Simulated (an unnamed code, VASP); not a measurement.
**C in VASP and in the unnamed code**

Contents of INCAR:

```
SYSTEM = C
PREC     = Accurate       ! precision mode
ENCUT    = 520            ! plane-wave cutoff, eV
EDIFF    = 1E-6           ! SCF threshold, eV
ISMEAR   = 0              ! smearing method
SIGMA    = 0.05           ! smearing width, eV
LREAL    = .False.        ! projectors in reciprocal space
LASPH    = .True.         ! aspherical terms in the spheres
NELM     = 80             ! most SCF steps
ALGO     = Normal         ! electronic algorithm
ISIF     = 2              ! what is computed and relaxed
LWAVE    = .False.        ! write WAVECAR
LCHARG   = .False.        ! write CHGCAR
GGA      = PS             ! functional
NBANDS   = 31             ! bands
```

KPOINTS

```
Automatic mesh
0
Gamma
  12 12 12
  0 0 0
```

The input POSCAR:

```
C
1.0
    1.2533969503      0.7236490667     10.3162177860
   -1.2533969503      0.7236490667     10.3162177860
    0.0000000000     -1.4472981334     10.3162177860
C
10
Direct
    0.0248220069      0.0248220069      0.0248220069
    0.9751779931      0.9751779931      0.9751779931
    0.1086877374      0.1086877374      0.1086877374
    0.8913122626      0.8913122626      0.8913122626
    0.1583652898      0.1583652898      0.1583652898
    0.8416347102      0.8416347102      0.8416347102
    0.3748635523      0.3748635523      0.3748635523
    0.6251364477      0.6251364477      0.6251364477
    0.4253181912      0.4253181912      0.4253181912
    0.5746818088      0.5746818088      0.5746818088
```

Input for the unnamed code:

```yaml
crystal:
  lattice:
    - [1.2533969503, 0.7236490667, 10.316217786]
    - [-1.2533969503, 0.7236490667, 10.316217786]
    - [0.0, -1.4472981334, 10.316217786]
  atoms:
    - { symbol: C, position: [0.0248220069, 0.0248220069, 0.0248220069] }
    - { symbol: C, position: [0.9751779931, 0.9751779931, 0.9751779931] }
    - { symbol: C, position: [0.1086877374, 0.1086877374, 0.1086877374] }
    - { symbol: C, position: [0.8913122626, 0.8913122626, 0.8913122626] }
    - { symbol: C, position: [0.1583652898, 0.1583652898, 0.1583652898] }
    - { symbol: C, position: [0.8416347102, 0.8416347102, 0.8416347102] }
    - { symbol: C, position: [0.3748635523, 0.3748635523, 0.3748635523] }
    - { symbol: C, position: [0.6251364477, 0.6251364477, 0.6251364477] }
    - { symbol: C, position: [0.4253181912, 0.4253181912, 0.4253181912] }
    - { symbol: C, position: [0.5746818088, 0.5746818088, 0.5746818088] }
basis:
  ecutwfc: 520.0
kpoints:
  mp_grid: { grid: [12, 12, 12] }
hamiltonian:
  xc: pbesol
  pseudopotentials: { kind: paw, paw: { folder: soft_1 } }
scf:
  occupations: { method: gaussian, width: 0.05 }
output:
  forces: true
  stress: true
  eigenvalues: true
```

Alike in both runs: task single point; functional PBEsol; k mesh 12 × 12 × 12; occupations gaussian, width 0.05 eV; no spin polarisation.

|  | VASP | unnamed code |
| --- | --- | --- |
| version | VASP 6.6.1 | unnamed code |
| potentials or method | VASP PAW PBE potentials, release 64 (C) | scalar-relativistic, plane waves, PAW |
| plane-wave cutoff (eV) | 520 | 520 |
| valence electrons in the cell | 40 | 40 |

```tsv
	VASP	unnamed code	unnamed code less VASP
gap on the k mesh at the Fermi level (eV)	4.38	4.39	+0.009
least direct gap on the mesh (eV)	5.32	5.32	+0.004
pressure (GPa)	1.1	0.0	-1.13
```

VASP's potentials were made for PBE, not for PBEsol, and the unnamed code warns of the same on its side. With one functional, cell and mesh, what is left measures potentials, basis and numerics.

Cost of the runs:

- unnamed code: 14 s of wall time on 2 threads of an Arm Neoverse V1, started by `dft run input.yaml --threads 2 --pin off --max-ram 4096MiB --backend cpu --events-out ev --progress --plain --runs-dir out`.

Each time is that of a single run on a host shared with other jobs, which can slow it. A run may also have computed things that aren't shown. The unnamed code was a development build. These times show the scale of the cost.
